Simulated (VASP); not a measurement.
# ZnO in VASP: notebook

Runs on ZnO. Level: PBE. Tasks: single point.

Program: VASP 6.6.1. These are calculated values, not measurements. Logs are shortened: lines on timing, memory, paths and dates and some standing lists are left out, and cuts for length are marked.

## 1. The cell of the first run

The cell holds a slab with vacuum, 2 atoms: a = 3.367 Å, b = 3.367 Å, c = 28.000 Å, α = 90.00°, β = 90.00°, γ = 120.00°.

## 2. Single point, PBE

The input, INCAR:

```
PREC = Accurate ; ENCUT = 520
EDIFF = 1E-6 ; ISMEAR = 0
SIGMA = 0.02 ; LREAL = False
LASPH = True ; NELM = 120
ALGO = Normal ; ISIF = 2
LWAVE = False ; LCHARG = False
LDIPOL = True ; IDIPOL = 3
DIPOL = 0.5 0.5 0.500 ; GGA = PE
NBANDS = 16 ; GGA_COMPAT = False
NELMDL = -8
```

The input, KPOINTS:

```
Automatic mesh
0
Gamma
  9 9 1
```

The input, POSCAR:

```
ZnO
1.0
    3.3670000000      0.0000000000      0.0000000000
   -1.6835000000      2.9159075345      0.0000000000
    0.0000000000      0.0000000000     28.0000000000
Zn O
1 1
Direct
    0.3333333333      0.6666666667      0.5153035714
    0.6666666667      0.3333333333      0.4846964286
```

Potentials or basis: VASP PAW PBE potentials, release 64 (Zn, O).

On the command line:

```
$ cat potpaw_PBE.64/Zn/POTCAR potpaw_PBE.64/O/POTCAR > POTCAR
$ mpirun -np 1 vasp_std > vasp.out
```

OUTCAR:

```text
PREC = Accurate
   ENCUT = 520
   EDIFF = 1E-6
   ISMEAR = 0
   LREAL = False
   LASPH = True
   NELM = 120
   ISIF = 2
   GGA = PE
   NELMDL = -8

 ion  position               nearest neighbor table
   1  0.333  0.667  0.515-   2 2.12   2 2.12   2 2.12
   2  0.667  0.333  0.485-   1 2.12   1 2.12   1 2.12

  LATTYP: Found a hexagonal cell.
 ALAT       =     3.3670000000
 C/A-ratio  =     8.3160083160

  Lattice vectors:

 A1 = (   3.3670000000,   0.0000000000,   0.0000000000)
 A2 = (  -1.6835000000,   2.9159075345,   0.0000000000)
 A3 = (   0.0000000000,   0.0000000000,  28.0000000000)

Analysis of symmetry for initial positions (statically):
=====================================================================
 Subroutine PRICEL returns:
 Original cell was already a primitive cell.

 Routine SETGRP: Setting up the symmetry group for a
 hexagonal supercell.

 Subroutine GETGRP returns: Found  6 space group operations
 (whereof  6 operations were pure point group operations)
 out of a pool of 24 trial point group operations.

The static configuration has the point symmetry C_3v.

Analysis of symmetry for dynamics (positions and initial velocities):
=====================================================================
 Subroutine PRICEL returns:
 Original cell was already a primitive cell.

 Routine SETGRP: Setting up the symmetry group for a
 hexagonal supercell.

 Subroutine GETGRP returns: Found  6 space group operations
 (whereof  6 operations were pure point group operations)
 out of a pool of 24 trial point group operations.

The dynamic configuration has the point symmetry C_3v.

 Subroutine INISYM returns: Found  6 space group operations
 (whereof  6 operations are pure point group operations),
 and found     1 'primitive' translations

----------------------------------------------------------------------------------------

                                     Primitive cell

  volume of cell :     274.9001

  direct lattice vectors                    reciprocal lattice vectors
     3.367000000  0.000000000  0.000000000     0.297000297  0.171473201  0.000000000
    -1.683500000  2.915907535  0.000000000     0.000000000  0.342946403  0.000000000
     0.000000000  0.000000000 28.000000000     0.000000000  0.000000000  0.035714286

  length of vectors
     3.367000000  3.367000000 28.000000000     0.342946403  0.342946403  0.035714286

  position of ions in fractional coordinates (direct lattice)
     0.333333333  0.666666667  0.515303571
     0.666666667  0.333333333  0.484696429

  ion indices of the primitive-cell ions
   primitive index   ion index
                 1           1
                 2           2

----------------------------------------------------------------------------------------

 KPOINTS: Automatic mesh

Automatic generation of k-mesh.
 Grid dimensions read from file:
 generate k-points for:    9    9    1

 Generating k-lattice:

  Cartesian coordinates                     Fractional coordinates (reciprocal lattice)
     0.033000033  0.019052578  0.000000000     0.111111111  0.000000000  0.000000000
     0.000000000  0.038105156  0.000000000     0.000000000  0.111111111  0.000000000
     0.000000000  0.000000000  0.035714286     0.000000000  0.000000000  1.000000000

  Length of vectors
     0.038105156  0.038105156  0.035714286

  Shift w.r.t. Gamma in fractional coordinates (k-lattice)
     0.000000000  0.000000000  0.000000000

 Subroutine IBZKPT returns following result:
 ===========================================

 Found     12 irreducible k-points:

 Following reciprocal coordinates:
            Coordinates               Weight
  0.000000  0.000000  0.000000      1.000000
  0.111111  0.000000  0.000000      6.000000
  0.222222 -0.000000  0.000000      6.000000
  0.333333  0.000000  0.000000      6.000000
  0.444444 -0.000000  0.000000      6.000000
  0.111111  0.111111  0.000000      6.000000
  0.222222  0.111111  0.000000     12.000000
  0.333333  0.111111  0.000000     12.000000
  0.444444  0.111111  0.000000      6.000000
  0.222222  0.222222  0.000000      6.000000
  0.333333  0.222222  0.000000     12.000000
  0.333333  0.333333  0.000000      2.000000
   k-points           NKPTS =     12   k-points in BZ     NKDIM =     12   number of bands    NBANDS=     16
   number of dos      NEDOS =    301   number of ions     NIONS =      2
   total plane-waves  NPLWV = 164640
   dimension x,y,z NGX =    28 NGY =   28 NGZ =  210
   dimension x,y,z NGXF=    56 NGYF=   56 NGZF=  420
   ions per type =               1   1
   NGX,Y,Z   is equivalent  to a cutoff of  13.83, 13.83, 12.47 a.u.
   NGXF,Y,Z  is equivalent  to a cutoff of  27.65, 27.65, 24.94 a.u.
 SYSTEM =  unknown system
   PREC   = accura    normal or accurate (medium, high low for compatibility)
   ISTART =      0    job   : 0-new  1-cont  2-samecut
   ICHARG =      2    charge: 1-file 2-atom 10-const
   ISPIN  =      1    spin polarized calculation?
   LNONCOLLINEAR =      F non collinear calculations
   LSORBIT =      F    spin-orbit coupling
   LASPH  =      T    aspherical Exc in radial PAW
   ENCUT  =  520.0 eV  38.22 Ry    6.18 a.u.   6.26  6.26 52.06*2*pi/ulx,y,z
   NELM   =    120;   NELMIN=  2; NELMDL= -8     # of ELM steps
   EDIFF  = 0.1E-05   stopping-criterion for ELM
   LREAL  =      F    real-space projection
   EDIFFG = 0.1E-04   stopping-criterion for IOM
   NSW    =      0    number of steps for IOM
   IBRION =     -1    ionic relax: 0-MD 1-quasi-New 2-CG
   NFREE  =      0    steps in history (QN), initial steepest desc. (CG)
   ISIF   =      2    stress and relaxation
   ISYM   =      2    0-nonsym 1-usesym 2-fastsym
   POTIM  = 0.5000    time-step for ionic-motion
   TEBEG  =    0.0;   TEEND  =   0.0 temperature during run
   PSTRESS=    0.0 pullay stress
   NELECT =      18.0000    total number of electrons
   NUPDOWN=      -1.0000    fix difference up-down
   EMIN   =  10.00;   EMAX   =-10.00  energy-range for DOS
   EFERMI =   0.00;   METHOD = LEGACY
   ISMEAR =     0;   SIGMA  =   0.02  broadening in eV -4-tet -1-fermi 0-gaus
   EFERMI_NEDOS =   21; number of points for ismear=-14 and -15
   IALGO  =     38    algorithm
   IMIX   =      4    mixing-type and parameters
     AMIX     =   0.40;   BMIX     =  1.00
     AMIX_MAG =   1.60;   BMIX_MAG =  1.00
  volume/ion in A,a.u.               =     137.45       927.56
  Fermi-wavevector in a.u.,A,eV,Ry     =   0.659843  1.246923  5.923881  0.435393
  Thomas-Fermi vector in A             =   1.732105
   LORBIT       =      0    0 simple, 1 ext, 2 COOP (PROOUT), +10 PAW based schemes
   GGA     = PE    functional components
   LHFCALC =     F    Hartree Fock is set to
   AEXX    =    0.0000 exact exchange contribution
   IVDW    =     0    specifies the selected vdW correction
   LEPSILON=     F    determine dielectric tensor
   LRPA    =     F    only Hartree local field effects (RPA)
 non-spin polarized calculation
 Gauss-broadening in eV      SIGMA  =   0.02
  energy-cutoff  :      520.00
  volume of cell :      274.90
 maximum number of plane-waves:      7437
 NGX is ok and might be reduce to    28
   NGX = 13   NGY = 13   NGZ =105

 dipolmoment           0.000000      0.000000      0.000000 electrons x Angstroem

 number of electron      17.9999992 magnetization

 dipolmoment           0.000000      0.000000     -0.234308 electrons x Angstroem

 Free energy of the ion-electron system (eV)
  ---------------------------------------------------
  ext. energy  EPLUGINS =         0.00000000
  ---------------------------------------------------
  free energy    TOTEN  =        -7.04959742 eV

  energy without entropy =       -7.04959742  energy(sigma->0) =       -7.04959742

 E-fermi :  -5.2051     XC(G=0):  -1.5328

 val. band max:       -5.3486525595   @ k =   0.0000   0.0000   0.0000
 cond. band min:      -4.4812211881   @ k =   0.0000   0.0000   0.0000
 fundamental gap:      0.8674313714
 Fermi energy:        -5.2050625226

 k-point     1 :       0.0000    0.0000    0.0000
  band No.  band energies     occupation
      1     -21.4194      2.00000
      2     -10.6896      2.00000
      3     -10.6896      2.00000
      4     -10.6249      2.00000
      5     -10.3163      2.00000
      6     -10.3163      2.00000
[... 8 lines left out ...]
     15       1.7235      0.00000
     16       2.5758      0.00000

 k-point     2 :       0.1111    0.0000    0.0000
  band No.  band energies     occupation
      1     -21.3829      2.00000
      2     -10.7062      2.00000
      3     -10.6648      2.00000
      4     -10.5843      2.00000
      5     -10.3339      2.00000
      6     -10.3115      2.00000
[... 8 lines left out ...]
     15       1.9458      0.00000
     16       2.7834      0.00000

 k-point     3 :       0.2222   -0.0000    0.0000
  band No.  band energies     occupation
      1     -21.2894      2.00000
      2     -10.7035      2.00000
      3     -10.6118      2.00000
      4     -10.5059      2.00000
      5     -10.3679      2.00000
      6     -10.2852      2.00000
[... 8 lines left out ...]
     15       2.5257      0.00000
     16       3.3455      0.00000

 k-point     4 :       0.3333    0.0000    0.0000
  band No.  band energies     occupation
      1     -21.1809      2.00000
      2     -10.6748      2.00000
      3     -10.5748      2.00000
      4     -10.4099      2.00000
      5     -10.3669      2.00000
      6     -10.2230      2.00000
[... 8 lines left out ...]
     15       2.7468      0.00000
     16       3.7278      0.00000
[... 96 lines left out ...]
 k-point    10 :       0.2222    0.2222    0.0000
  band No.  band energies     occupation
      1     -21.1335      2.00000
      2     -10.6376      2.00000
      3     -10.5239      2.00000
      4     -10.4217      2.00000
      5     -10.3556      2.00000
      6     -10.1744      2.00000
[... 8 lines left out ...]
     15       3.1527      0.00000
     16       3.3944      0.00000

 k-point    11 :       0.3333    0.2222    0.0000
  band No.  band energies     occupation
      1     -21.0787      2.00000
      2     -10.6526      2.00000
      3     -10.4873      2.00000
      4     -10.3884      2.00000
      5     -10.2684      2.00000
      6     -10.1084      2.00000
[... 8 lines left out ...]
     15       3.8085      0.00000
     16       4.2872      0.00000

 k-point    12 :       0.3333    0.3333    0.0000
  band No.  band energies     occupation
      1     -21.0600      2.00000
      2     -10.6649      2.00000
      3     -10.4302      2.00000
      4     -10.4031      2.00000
      5     -10.2554      2.00000
      6     -10.0649      2.00000
[... 8 lines left out ...]
     15       4.3155      0.00000
     16       4.5183      0.00000

------------------------ aborting loop because EDIFF is reached ----------------------------------------

 vacuum level on the upper side and lower side of the slab       (xc-potential included)        -2.126         2.110

  FORCE on cell =-STRESS in cart. coord.  units (eV):
  Direction    XX          YY          ZZ          XY          YZ          ZX
  --------------------------------------------------------------------------------------
  -------------------------------------------------------------------------------------
  Total       -3.1811666     -3.1811666     -2.9296866      0.0000000      0.0000000      0.0000000
  in kB      -18.5405279    -18.5405279    -17.0748479      0.0000000      0.0000000      0.0000000
  external PRESSURE =     -18.0519679 kB  Pullay stress =       0.0000000 kB

 VOLUME and BASIS-vectors are now :
 -----------------------------------------------------------------------------
  energy-cutoff  :      520.00
  volume of cell :      274.90
      direct lattice vectors                 reciprocal lattice vectors
     3.367000000  0.000000000  0.000000000     0.297000297  0.171473201  0.000000000
    -1.683500000  2.915907535  0.000000000     0.000000000  0.342946403  0.000000000
     0.000000000  0.000000000 28.000000000     0.000000000  0.000000000  0.035714286

 POSITION                                       TOTAL-FORCE (eV/Angst)
 -----------------------------------------------------------------------------------
     -0.00000      1.94394     14.42850         0.000000     -0.000000     -3.415252
      1.68350      0.97197     13.57150        -0.000000      0.000000      3.415252
 -----------------------------------------------------------------------------------
    total drift:                               -0.000000     -0.000000     -0.000690

  FREE ENERGIE OF THE ION-ELECTRON SYSTEM (eV)
  ---------------------------------------------------
  free  energy   TOTEN  =        -7.0495974189 eV

  energy  without entropy=       -7.0495974189  energy(sigma->0) =       -7.04959742

 vacuum level on the upper side and lower side of the slab        -1.587         2.731
```

Run time: 2.1 min. Hardware: 1 thread of Intel Xeon 8481C, shared host; peak memory 0.4 GiB.

Results:

```yaml
Free_energy: -7.0496 eV
Largest_force: 3.415 eV/Å
Band_gap_on_the_k_mesh: 0.87 eV
```

Forces in eV/Å, atoms in the order of the input:
```
Zn   0.000  0.000 -3.415
O    0.000  0.000  3.415
```

(Continued in part 2 of 2.)
